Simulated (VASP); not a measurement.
Input of a VASP 6.6.1 run:

INCAR

```
SYSTEM = RbSeBr3
PREC = Accurate
ENCUT = 500
EDIFF = 1E-6
ISMEAR = -1
SIGMA = 0.03
LREAL = .False.
LASPH = .True.
NELM = 120
ALGO = Normal
ISIF = 2
LWAVE = .False.
LCHARG = .False.
GGA = PS
NBANDS = 47
GGA_COMPAT = .False.
```

File KPOINTS:

```
regular mesh
0
Gamma
  4 4 4
  0 0 0
```

File POSCAR:

```
RbSeBr3
1.0
    5.2751738132      0.0000000000     -0.0375406554
    0.0000000000      8.6352954624      0.0000000000
   -0.9720278756      0.0000000000      7.4868103087
Rb Se Br
2 2 6
Direct
    0.7961991560      0.7500000000      0.3476360517
    0.2038008440      0.2500000000      0.6523639483
    0.0000000000      0.0000000000      0.0000000000
    0.0000000000      0.5000000000      0.0000000000
    0.7098771688     -0.0025084469      0.6948379591
    0.2901228312      0.4974915531      0.3051620409
    0.7098771688      0.5025084469      0.6948379591
    0.2901228312      1.0025084469      0.3051620409
    0.2271386699      0.7500000000      0.9115840294
    0.7728613301      0.2500000000      0.0884159706
```

Potentials or basis: VASP PAW PBE potentials, release 64 (Rb_sv, Se, Br).

The run is started by

```sh
$ cat potpaw_PBE.64/Rb_sv/POTCAR potpaw_PBE.64/Se/POTCAR potpaw_PBE.64/Br/POTCAR > POTCAR
$ mpirun -np 1 vasp_std > vasp.out
```

Task: Estimate the pressure.

Result: 0.0 GPa.

Task: Predict the largest force.

Result: 0.007 eV/Å.

Forces in eV/Å, atoms in the order of the input:
```
Rb  -0.001  0.000  0.004
Rb   0.001  0.000 -0.004
Se   0.000  0.000  0.000
Se   0.000  0.000  0.000
Br  -0.004 -0.003 -0.005
Br   0.004 -0.003  0.005
Br  -0.004  0.003 -0.005
Br   0.004  0.003  0.005
Br   0.004  0.000 -0.004
Br  -0.004  0.000  0.004
```

Caveat: the PAW data sets were made with another functional, which shifts forces and pressure a little.

The PBEsol single point behind this (10 atoms in its input) took 14 min of wall time on one MPI rank of AMD EPYC 7R13. The host was shared, so the time is rough.
